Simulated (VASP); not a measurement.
# Al16HRu8 (a cell with a defect) in VASP: a series of runs

Al16HRu8 (a cell with a defect) is run at these levels: PBE; tasks: single point.

All numbers are computed with VASP 6.6.1; they aren't measurements. Logs are shortened: lines on timing, memory, paths and dates and some standing lists are left out, and cuts for length are marked.

## (1) The cell of the first run

The cell holds a defect, 25 atoms: a = 6.242 Å, b = 6.242 Å, c = 8.444 Å, α = 90.00°, β = 90.00°, γ = 90.00°.

## (2) Single point, PBE

INCAR reads:

```
PREC     = Accurate       # precision mode
ENCUT    = 400            # plane-wave cutoff, eV
EDIFF    = 1E-6           # SCF threshold, eV
ISMEAR   = -1             # smearing method
SIGMA    = 0.05           # smearing width, eV
LREAL    = F              # projectors in reciprocal space
LASPH    = T              # aspherical terms in the spheres
NELM     = 120            # most SCF steps
ALGO     = Normal         # electronic algorithm
ISIF     = 2              # what is computed and relaxed
LWAVE    = F              # write WAVECAR
LCHARG   = F              # write CHGCAR
GGA      = PE             # functional
NBANDS   = 98             # bands
GGA_COMPAT= F
```

KPOINTS reads:

```
regular mesh
0
Gamma
  2 2 2
```

POSCAR reads:

```
Al16HRu8
1.0
    6.2416860000      0.0000000000      0.0000000000
    0.0000000000      6.2416860000      0.0000000000
    0.0000000000      0.0000000000      8.4436110000
Al Ru H
16 8 1
Direct
   -0.0069532495      0.0186968713      0.6659946793
    0.0140186482     -0.0023230903      0.3514254742
    0.5210611364     -0.0002403197      0.6579767827
    0.5131626295      0.0092442971      0.3344422191
    0.0037169444      0.4817288149      0.6584623569
    0.0221574748      0.5033095225      0.3329854964
    0.2457028438      0.2263811412      0.1555140330
    0.2527842637      0.2156949260      0.8497075481
    0.5342947402      0.5367460010      0.6615297649
    0.4871600398      0.5103108359      0.3479553949
    0.7496371974      0.2502689177      0.1656637190
    0.7660430211      0.2656173348      0.8583531382
    0.2687895546      0.7470737874      0.1725209747
    0.2296174463      0.7794368381      0.8266605366
    0.7566865747      0.7174023173      0.1715971993
    0.7534182271      0.7834581874      0.8569201021
    0.0058477789     -0.0322028375      0.0174806727
    0.5147807820     -0.0017783657      0.0174688294
    0.0185366582      0.5201319003     -0.0010540514
    0.2592088099      0.2497402144      0.4976425371
    0.4785886377      0.4922067531     -0.0011961707
    0.7493327925      0.2609711543      0.4911879526
    0.2504131095      0.7586411748      0.5054354115
    0.7242594389      0.7574075338      0.4837385332
    0.3043408464      0.4960839107      0.8525617772
```

Potentials or basis: VASP PAW PBE potentials, release 64 (Al, Ru_pv, H).

Command:

```sh
$ cat potpaw_PBE.64/Al/POTCAR potpaw_PBE.64/Ru_pv/POTCAR potpaw_PBE.64/H/POTCAR > POTCAR
$ mpirun -np 1 vasp_std > vasp.out
```

OUTCAR:

```text
PREC = Accurate
   ENCUT = 400
   EDIFF = 1E-6
   ISMEAR = -1
   LREAL = F
   LASPH = T
   NELM = 120
   ISIF = 2
   GGA = PE

 ion  position               nearest neighbor table
   1  0.993  0.019  0.666-  14 2.50   8 2.56  22 2.60  20 2.62  16 2.64  12 2.65  23 2.66   2 2.66
                            24 2.80   5 2.89   3 2.95  17 2.99   3 3.30   5 3.35
   2  0.014  0.998  0.351-  23 2.47  20 2.52  24 2.60  22 2.61   7 2.62   1 2.66  13 2.69  11 2.77
                            15 2.82  17 2.83   6 3.09   4 3.12   4 3.13   6 3.16
   3  0.521  1.000  0.658-  24 2.46  22 2.58  16 2.60  23 2.60  20 2.63  14 2.69   8 2.69   4 2.73
                            12 2.82   9 2.89   1 2.95  18 3.04   1 3.30   9 3.35
   4  0.513  0.009  0.334-  24 2.41  22 2.53  11 2.54  20 2.58  13 2.62   7 2.63  18 2.68  23 2.69
                             3 2.73  15 2.74   2 3.12  10 3.12   2 3.13  10 3.13
   5  0.004  0.482  0.658-  22 2.53  20 2.55  12 2.62  23 2.65  14 2.73   6 2.75   8 2.79  24 2.86
                            19 2.89   1 2.89   9 2.95  16 2.97   9 3.33   1 3.35
   6  0.022  0.503  0.333-  15 2.53  13 2.55  20 2.57  23 2.59  22 2.64   7 2.68  11 2.72   5 2.75
                            24 2.76  19 2.82  10 2.91   2 3.09   2 3.16  10 3.34
   7  0.246  0.226  0.156-  17 2.49  18 2.49  21 2.57   8 2.58   2 2.62   4 2.63  19 2.67   6 2.68
                            10 2.84  20 2.89  13 3.00  11 3.10  11 3.15  13 3.26
   8  0.253  0.216  0.850-  25 1.78  18 2.55   1 2.56  21 2.56   7 2.58  17 2.60   3 2.69  19 2.71
                            14 2.73   5 2.79  20 2.98  12 3.05   9 3.10  12 3.22
   9  0.534  0.537  0.662-  24 2.36  23 2.61  22 2.61  16 2.64  10 2.67  12 2.78  14 2.80  20 2.84
                            21 2.88   3 2.89   5 2.95   8 3.10   5 3.33   3 3.35
  10  0.487  0.510  0.348-  24 2.43  13 2.50  20 2.50  23 2.52  22 2.56  15 2.59   9 2.67  11 2.77
                             7 2.84   6 2.91  21 2.95   4 3.12   4 3.13   6 3.34
  11  0.750  0.250  0.166-  18 2.49   4 2.54  12 2.60  21 2.67  17 2.69   6 2.72  22 2.75  19 2.76
                             2 2.77  10 2.77  15 2.92   7 3.10   7 3.15  15 3.33
  12  0.766  0.266  0.858-  19 2.53  21 2.57  11 2.60   5 2.62   1 2.65  18 2.66  17 2.74   9 2.78
                             3 2.82  16 3.01   8 3.05  22 3.10   8 3.22  16 3.23
  13  0.269  0.747  0.173-  10 2.50  17 2.51  21 2.53   6 2.55  18 2.56  19 2.57   4 2.62   2 2.69
                            23 2.81  14 2.94   7 3.00  15 3.05  15 3.20   7 3.26
  14  0.230  0.779  0.827-  25 1.84  17 2.43   1 2.50  19 2.54   3 2.69  23 2.72   5 2.73   8 2.73
                            18 2.76  21 2.78   9 2.80  13 2.94  16 2.98  16 3.28
  15  0.757  0.717  0.172-  19 2.51   6 2.53  17 2.56  10 2.59  18 2.65  24 2.66  21 2.67  16 2.69
                             4 2.74   2 2.82  11 2.92  13 3.05  13 3.20  11 3.33
  16  0.753  0.783  0.857-  17 2.38  18 2.42   3 2.60  19 2.62   9 2.64   1 2.64  15 2.69  21 2.77
                             5 2.97  14 2.98  12 3.01  24 3.16  12 3.23  14 3.28
  17  0.006  0.968  0.017-  16 2.38  14 2.43   7 2.49  13 2.51  15 2.56   8 2.60  11 2.69  12 2.74
                            19 2.80   2 2.83   1 2.99  18 3.07  18 3.18
  18  0.515  0.998  0.017-  16 2.42  11 2.49   7 2.49   8 2.55  13 2.56  15 2.65  12 2.66   4 2.68
                            14 2.76   3 3.04  17 3.07  21 3.10  21 3.17  17 3.18
  19  0.019  0.520  0.999-  15 2.51  12 2.53  14 2.54  13 2.57  16 2.62   7 2.67   8 2.71  11 2.76
                            17 2.80   6 2.82  21 2.88   5 2.89
  20  0.259  0.250  0.498-  10 2.50   2 2.52   5 2.55   6 2.57   4 2.58   1 2.62   3 2.63   9 2.84
                             7 2.89   8 2.98  22 3.06  23 3.07  23 3.18  22 3.18
  21  0.479  0.492  0.999-  25 1.65  13 2.53   8 2.56   7 2.57  12 2.57  15 2.67  11 2.67  16 2.77
                            14 2.78  19 2.88   9 2.88  10 2.95  18 3.10  18 3.17
  22  0.749  0.261  0.491-   4 2.53   5 2.53  10 2.56   3 2.58   1 2.60   2 2.61   9 2.61   6 2.64
                            11 2.75  20 3.06  12 3.10  24 3.10  24 3.15  20 3.18
  23  0.250  0.759  0.505-   2 2.47  10 2.52   6 2.59   3 2.60   9 2.61   5 2.65   1 2.66   4 2.69
                            14 2.72  13 2.81  24 2.96  20 3.07  20 3.18  24 3.29
  24  0.724  0.757  0.484-   9 2.36   4 2.41  10 2.43   3 2.46   2 2.60  15 2.66   6 2.76   1 2.80
                             5 2.86  23 2.96  22 3.10  22 3.15  16 3.16  23 3.29
  25  0.304  0.496  0.853-  21 1.65   8 1.78  14 1.84

  LATTYP: Found a simple tetragonal cell.
 ALAT       =     6.2416860000
 C/A-ratio  =     1.3527772784

  Lattice vectors:

 A1 = (   6.2416860000,   0.0000000000,   0.0000000000)
 A2 = (   0.0000000000,   6.2416860000,   0.0000000000)
 A3 = (   0.0000000000,   0.0000000000,   8.4436110000)

Analysis of symmetry for initial positions (statically):
=====================================================================
 Subroutine PRICEL returns:
 Original cell was already a primitive cell.

 Routine SETGRP: Setting up the symmetry group for a
 simple tetragonal supercell.

 Subroutine GETGRP returns: Found  1 space group operations
 (whereof  1 operations were pure point group operations)
 out of a pool of 16 trial point group operations.

The static configuration has the point symmetry C_1 .

Analysis of symmetry for dynamics (positions and initial velocities):
[... 111 lines left out ...]

 Following reciprocal coordinates:
            Coordinates               Weight
  0.000000  0.000000  0.000000      1.000000
  0.500000  0.000000  0.000000      1.000000
  0.000000  0.500000  0.000000      1.000000
  0.500000  0.500000  0.000000      1.000000
  0.000000  0.000000  0.500000      1.000000
  0.500000  0.000000  0.500000      1.000000
  0.000000  0.500000  0.500000      1.000000
  0.500000  0.500000  0.500000      1.000000
   k-points           NKPTS =      8   k-points in BZ     NKDIM =      8   number of bands    NBANDS=     98
   number of dos      NEDOS =    301   number of ions     NIONS =     25
   total plane-waves  NPLWV =  98784
   dimension x,y,z NGX =    42 NGY =   42 NGZ =   56
   dimension x,y,z NGXF=    84 NGYF=   84 NGZF=  112
   ions per type =              16   8   1
   NGX,Y,Z   is equivalent  to a cutoff of  11.19, 11.19, 11.03 a.u.
   NGXF,Y,Z  is equivalent  to a cutoff of  22.37, 22.37, 22.05 a.u.
 SYSTEM =  unknown system
   PREC   = accura    normal or accurate (medium, high low for compatibility)
   ISTART =      0    job   : 0-new  1-cont  2-samecut
   ICHARG =      2    charge: 1-file 2-atom 10-const
   ISPIN  =      1    spin polarized calculation?
   LNONCOLLINEAR =      F non collinear calculations
   LSORBIT =      F    spin-orbit coupling
   LASPH  =      T    aspherical Exc in radial PAW
   ENCUT  =  400.0 eV  29.40 Ry    5.42 a.u.  10.18 10.18 13.77*2*pi/ulx,y,z
   NELM   =    120;   NELMIN=  2; NELMDL= -5     # of ELM steps
   EDIFF  = 0.1E-05   stopping-criterion for ELM
   LREAL  =      F    real-space projection
   EDIFFG = 0.1E-04   stopping-criterion for IOM
   NSW    =      0    number of steps for IOM
   IBRION =     -1    ionic relax: 0-MD 1-quasi-New 2-CG
   NFREE  =      0    steps in history (QN), initial steepest desc. (CG)
   ISIF   =      2    stress and relaxation
   ISYM   =      2    0-nonsym 1-usesym 2-fastsym
   POTIM  = 0.5000    time-step for ionic-motion
   TEBEG  =    0.0;   TEEND  =   0.0 temperature during run
   PSTRESS=    0.0 pullay stress
   NELECT =     161.0000    total number of electrons
   NUPDOWN=      -1.0000    fix difference up-down
   EMIN   =  10.00;   EMAX   =-10.00  energy-range for DOS
   EFERMI =   0.00;   METHOD = LEGACY
   ISMEAR =    -1;   SIGMA  =   0.05  broadening in eV -4-tet -1-fermi 0-gaus
   EFERMI_NEDOS =   21; number of points for ismear=-14 and -15
   IALGO  =     38    algorithm
   IMIX   =      4    mixing-type and parameters
     AMIX     =   0.40;   BMIX     =  1.00
     AMIX_MAG =   1.60;   BMIX_MAG =  1.00
  volume/ion in A,a.u.               =      13.16        88.80
  Fermi-wavevector in a.u.,A,eV,Ry     =   1.290148  2.438026 22.646641  1.664481
  Thomas-Fermi vector in A             =   2.421997
   LORBIT       =      0    0 simple, 1 ext, 2 COOP (PROOUT), +10 PAW based schemes
   GGA     = PE    functional components
   LHFCALC =     F    Hartree Fock is set to
   AEXX    =    0.0000 exact exchange contribution
   IVDW    =     0    specifies the selected vdW correction
   LEPSILON=     F    determine dielectric tensor
   LRPA    =     F    only Hartree local field effects (RPA)
 non-spin polarized calculation
  energy-cutoff  :      400.00
  volume of cell :      328.95
 maximum number of plane-waves:      6016
 NGX is ok and might be reduce to    42
   NGX = 21   NGY = 21   NGZ = 27

 number of electron     160.9999988 magnetization

 Free energy of the ion-electron system (eV)
  ---------------------------------------------------
  ext. energy  EPLUGINS =         0.00000000
  ---------------------------------------------------
  free energy    TOTEN  =      -148.59862050 eV

  energy without entropy =     -148.52923489  energy(sigma->0) =     -148.56392770

 E-fermi :  10.8378     XC(G=0): -11.9400

 val. band max:       10.8285628415   @ k =   0.0000   0.0000   0.5000
 cond. band min:      10.9321764656   @ k =   0.5000   0.5000   0.0000
 fundamental gap:      0.1036136241
 Fermi energy:        10.8377532827

 k-point     1 :       0.0000    0.0000    0.0000
  band No.  band energies     occupation
      1     -32.2083      2.00000
      2     -32.0961      2.00000
      3     -32.0906      2.00000
      4     -32.0746      2.00000
      5     -32.0592      2.00000
      6     -32.0571      2.00000
[... 749 lines left out ...]
     91      12.8984      0.00000
     92      12.9049      0.00000
 [bands above 92 left out]

------------------------ aborting loop because EDIFF is reached ----------------------------------------

  FORCE on cell =-STRESS in cart. coord.  units (eV):
  Direction    XX          YY          ZZ          XY          YZ          ZX
  --------------------------------------------------------------------------------------
  -------------------------------------------------------------------------------------
  Total       19.2166478     21.6844239     15.1707649     -0.2701093     -1.2610502      1.1645888
  in kB       93.5957574    105.6151985     73.8900586     -1.3155822     -6.1420154      5.6721949
  external PRESSURE =      91.0336715 kB  Pullay stress =       0.0000000 kB

 VOLUME and BASIS-vectors are now :
 -----------------------------------------------------------------------------
  energy-cutoff  :      400.00
  volume of cell :      328.95
      direct lattice vectors                 reciprocal lattice vectors
     6.241686000  0.000000000  0.000000000     0.160213122  0.000000000  0.000000000
     0.000000000  6.241686000  0.000000000     0.000000000  0.160213122  0.000000000
     0.000000000  0.000000000  8.443611000     0.000000000  0.000000000  0.118432742

 POSITION                                       TOTAL-FORCE (eV/Angst)
 -----------------------------------------------------------------------------------
      6.19829      0.11670      5.62340        -0.467570     -0.180027     -1.385312
      0.08750      6.22719      2.96730        -0.803566     -0.075000     -0.816636
      3.25230      6.24019      5.55570        -0.521760      0.740161      0.062214
      3.20300      0.05770      2.82390        -0.593108      0.001627      0.150725
      0.02320      3.00680      5.55980         0.111597      1.001458      0.022413
      0.13830      3.14150      2.81160        -0.233634     -0.360886      0.919990
[... 17 lines left out ...]
      4.52060      4.72750      4.08450         3.707691      0.074160      0.843928
      1.89960      3.09640      7.19870        -0.080362      0.199941     -0.276880
 -----------------------------------------------------------------------------------
    total drift:                               -0.000148     -0.000651      0.000051

  FREE ENERGIE OF THE ION-ELECTRON SYSTEM (eV)
  ---------------------------------------------------
  free  energy   TOTEN  =      -148.5986204999 eV

  energy  without entropy=     -148.5292348929  energy(sigma->0) =     -148.56392770
```

Run time: 4.6 min. Hardware: 1 thread of Intel Xeon 8259CL, shared host; peak memory 0.38 GiB.

What came out:

```
Free energy            : -148.5986 eV
Pressure               : 9.1 GPa
Largest force          : 3.803 eV/Å
Band gap on the k mesh : zero (an odd number of electrons rules out a gap without spin polarisation)
```

Forces in eV/Å, atoms in the order of the input:
```
Al  -0.468 -0.180 -1.385
Al  -0.804 -0.075 -0.817
Al  -0.522  0.740  0.062
Al  -0.593  0.002  0.151
Al   0.112  1.001  0.022
Al  -0.234 -0.361  0.920
Al   0.088  1.047  0.871
Al   0.254  0.145 -0.510
Al  -1.297 -1.543  0.661
Al  -0.022 -1.310 -0.510
Al   0.631  0.589  0.208
Al  -0.592 -0.510 -0.250
Al  -0.341  0.540 -0.762
Al   0.997 -0.621  0.303
Al  -0.552  0.957 -0.255
Al  -0.074 -1.650 -0.642
Ru   0.046  3.353 -0.037
Ru  -1.028 -0.289 -0.813
Ru  -1.162 -2.364  0.449
Ru  -0.297  0.131  0.765
Ru   2.162  0.905  0.260
Ru   0.408 -0.321  0.335
Ru  -0.343 -0.460  0.408
Ru   3.708  0.074  0.844
H   -0.080  0.200 -0.277
```

Levels at points of the mesh, in eV from the Fermi level:
```csv
k point,band 79,band 80,band 81,band 82,band 83,band 84
"(0.00, 0.00, 0.00)",-0.54,-0.26,-0.02,0.11,0.21,0.22
"(0.50, 0.00, 0.00)",-1.14,-1.04,-0.20,0.15,0.37,0.45
"(0.00, 0.50, 0.00)",-1.19,-1.02,-0.18,0.27,0.39,0.42
"(0.50, 0.50, 0.00)",-0.15,-0.04,-0.02,0.09,0.16,0.35
"(0.00, 0.00, 0.50)",-0.70,-0.67,-0.01,0.12,0.25,0.33
"(0.50, 0.00, 0.50)",-0.48,-0.38,0.10,0.20,0.28,0.39
"(0.00, 0.50, 0.50)",-0.51,-0.41,0.13,0.23,0.31,0.35
"(0.50, 0.50, 0.50)",-1.34,-1.11,0.32,0.67,0.70,0.90
```

Caveat: the k points lie up to 0.50 Å⁻¹ apart, too coarse for converged energies and pressures of a metal.

## (3) Single point, PBE

INCAR reads:

```
ALGO = Normal
EDIFF = 1E-6
ENCUT = 400
GGA = PE
GGA_COMPAT = F
ISIF = 2
ISMEAR = -1
LASPH = T
LCHARG = T
LELF = T
LREAL = F
LVHAR = T
LWAVE = F
NBANDS = 98
NELM = 120
PREC = Accurate
SIGMA = 0.05
```

KPOINTS reads:

```
k-points
0
Gamma
  2 2 2
```

POSCAR reads:

```
Al16HRu8
1.0
    6.2416860000      0.0000000000      0.0000000000
    0.0000000000      6.2416860000      0.0000000000
    0.0000000000      0.0000000000      8.4436110000
Al Ru H
16 8 1
Direct
   -0.0137302645      0.0176234434      0.6455413448
    0.0076261446     -0.0075620594      0.3189630598
    0.5119770524      0.0375219131      0.6520196158
    0.4931680318      0.0291908308      0.3457170161
    0.0173831237      0.5126659688      0.6462164114
    0.0147075646      0.5263802120      0.3446511214
    0.2441327552      0.2596253640      0.1725209747
    0.2577989345      0.2252756707      0.8358272308
    0.4986152780      0.4774671459      0.6704359071
    0.5125538196      0.4967407845      0.3370477394
    0.7418027757      0.2581514033      0.1565917710
    0.7691191130      0.2412649403      0.8491982873
    0.2777614894      0.7313889228      0.1669783224
    0.2594651509      0.7952498732      0.8283304382
    0.7219844125      0.7450230595      0.1581195534
    0.7771457904      0.7289376620      0.8398184142
   -0.0110867480     -0.0233110092      0.0270618815
    0.4835232019      0.0144512236      0.0135013325
    0.0018104083      0.4818730067      0.0137381980
    0.2675238710      0.2449498421      0.4944211665
    0.4870318693      0.5065618488     -0.0058979505
    0.7607880307      0.2763676353      0.4909747737
    0.2462956323      0.7866944925      0.5169470739
    0.7674689179      0.7805262873      0.4930710332
    0.2065467568      0.4923509449      0.8873454734
```

Potentials or basis: VASP PAW PBE potentials, release 64 (Al, Ru_pv, H).

Command:

```sh
$ cat potpaw_PBE.64/Al/POTCAR potpaw_PBE.64/Ru_pv/POTCAR potpaw_PBE.64/H/POTCAR > POTCAR
$ mpirun -np 1 vasp_std > vasp.out
```

Wall time 13 min (1 thread of Intel Xeon 8259CL, shared host); peak memory 0.37 GiB.

It converged, with:

- Free energy: -148.2395 eV
- Pressure: 9.7 GPa
- Largest force: 3.703 eV/Å
- Band gap on the k mesh: zero (an odd number of electrons rules out a gap without spin polarisation)

Forces on the atoms (eV/Å):
```
Al   0.262  0.271  0.559
Al  -0.276 -0.002  1.283
Al   1.213 -1.655  0.517
Al   1.109 -1.707 -1.191
Al  -0.191 -0.443  0.633
Al  -0.536 -0.262 -0.579
Al   0.214 -0.337 -0.571
Al  -1.141 -0.265  0.637
Al   0.305  1.626 -0.589
Al  -0.343  0.645  1.453
Al   0.403 -0.290  0.762
Al  -0.289  0.092  0.007
Al  -1.057  1.396 -0.279
Al  -0.192 -0.525  0.294
Al   0.837  0.546  0.443
Al  -0.884  0.968  0.042
Ru   1.055  1.483 -1.867
Ru   1.108 -0.669 -0.537
Ru  -0.272  1.511 -0.379
Ru  -2.290  2.838  0.640
Ru   0.693 -0.743 -0.494
Ru   0.018 -0.867  0.264
Ru   1.737 -2.461 -1.151
Ru  -2.136 -1.687  0.336
H    0.655  0.538 -0.235
```

Stress tensor (GPa, compression positive):
```
 9.50 -0.59 -1.50
-0.59 11.11 -0.05
-1.50 -0.05  8.53
```

Levels at points of the mesh, in eV from the Fermi level:
```
           k point  band 78  band 79  band 80  band 81  band 82  band 83
(0.00, 0.00, 0.00)    -1.05    -0.69    -0.32    -0.03     0.04     0.19
(0.50, 0.00, 0.00)    -1.16    -1.13    -1.04    -0.06     0.14     0.42
(0.00, 0.50, 0.00)    -1.21    -1.14    -0.99    -0.18     0.24     0.27
(0.50, 0.50, 0.00)    -0.21    -0.17    -0.11     0.06     0.11     0.19
(0.00, 0.00, 0.50)    -1.03    -0.80    -0.59     0.00     0.06     0.26
(0.50, 0.00, 0.50)    -0.61    -0.48    -0.34     0.18     0.26     0.33
(0.00, 0.50, 0.50)    -0.68    -0.44    -0.39     0.08     0.15     0.28
(0.50, 0.50, 0.50)    -1.35    -1.27    -1.21     0.52     0.55     0.80
```

Caveat: the k points lie up to 0.50 Å⁻¹ apart, too coarse for converged energies and pressures of a metal.

The gap in the log of VASP goes by the Fermi energy; the results here count the filled bands.